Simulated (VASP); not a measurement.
Input of a VASP 6.6.1 run:

INCAR

```
ALGO     = Normal         # electronic algorithm
EDIFF    = 1E-6           # SCF threshold, eV
ENCUT    = 520            # plane-wave cutoff, eV
GGA      = PE             # functional
GGA_COMPAT= False        
ISIF     = 2              # what is computed and relaxed
ISMEAR   = -1             # smearing method
LASPH    = True           # aspherical terms in the spheres
LCHARG   = False          # write CHGCAR
LREAL    = False          # projectors in reciprocal space
LWAVE    = False          # write WAVECAR
NBANDS   = 101            # bands
NELECT   = 172.0        
NELM     = 120            # most SCF steps
PREC     = Accurate       # precision mode
SIGMA    = 0.01           # smearing width, eV
```

Contents of KPOINTS:

```
Automatic mesh
0
Gamma
  1 1 1
  0.25 0.25 0.25
```

POSCAR

```
Hf6ZnO16
1.0
   -0.8929106200      5.2124939800      5.2775973300
    4.2687115500      0.0000000000      5.2725637200
    5.1616221700      5.2124939800     -0.0050336100
Hf Zn O
6 1 16
Direct
    0.4522498216      0.2687706631      0.0099130143
    0.9036919760      0.8208454088      0.5101868751
    0.0297631529      0.7687942351      0.9397884704
    0.1038865623      0.1864234398      0.4672410038
    0.5571040576      0.7214752309      0.9965042595
    0.9957777054      0.2294055271      0.0355646847
    0.5092630913      0.2801285180      0.4885145598
    0.1138112745      0.8480282773      0.6069613565
    0.6890255730      0.3443054120      0.0132605139
    0.0990374931      0.4162161397      0.1388917985
    0.6066300980      0.9214139512      0.6526440662
    0.3414532809      0.6516805279      0.9472390468
    0.8762620739      0.1713097071      0.3732367312
    0.4033711596      0.1468559886      0.3427187189
    0.9041080061      0.5918109738      0.8614232415
    0.2962933896      0.0120317718      0.0845289207
    0.8775822808      0.5101782854      0.5223727173
    0.0812549979      0.1031747660      0.7892323384
    0.5372149405      0.5748171493      0.2934638126
    0.1017234484      0.4874359039      0.4887670177
    0.7035863297      0.9623449534      0.9624152107
    0.3916628252      0.3657232982      0.7420269254
    0.9448856619      0.8904014279      0.1931638059
```

Potentials or basis: VASP PAW PBE potentials, release 64 (Hf_pv, Zn, O).

Launch:

```console
$ cat potpaw_PBE.64/Hf_pv/POTCAR potpaw_PBE.64/Zn/POTCAR potpaw_PBE.64/O/POTCAR > POTCAR
$ mpirun -np 1 vasp_std > vasp.out
```

Q: Predict the largest force.

A: 0.287 eV/Å.

Forces in eV/Å, atoms in the order of the input:
```
Hf   0.039 -0.002  0.125
Hf  -0.088  0.056 -0.009
Hf   0.023 -0.013  0.022
Hf   0.163 -0.008  0.135
Hf  -0.067 -0.030 -0.040
Hf  -0.030  0.054 -0.024
Zn  -0.034 -0.031 -0.052
O    0.057 -0.107 -0.037
O   -0.050 -0.055 -0.001
O   -0.148 -0.015  0.052
O   -0.043  0.181 -0.003
O    0.131  0.074 -0.040
O   -0.169  0.130  0.061
O   -0.043 -0.199 -0.202
O    0.123  0.034 -0.087
O    0.030  0.031  0.086
O    0.048 -0.094 -0.154
O    0.059 -0.105 -0.110
O   -0.087 -0.149  0.115
O   -0.069  0.095  0.171
O   -0.007 -0.060 -0.038
O    0.173  0.139 -0.030
O   -0.014  0.073  0.059
```

Caveat: the k points lie up to 0.55 Å⁻¹ apart; the cell carries a net charge on a neutralising background, which shifts energy and pressure.

Run time: the PBE single point behind this (23 atoms in its input) took 3.2 min on one MPI rank of Intel Xeon (Emerald Rapids). The host was shared with other jobs.
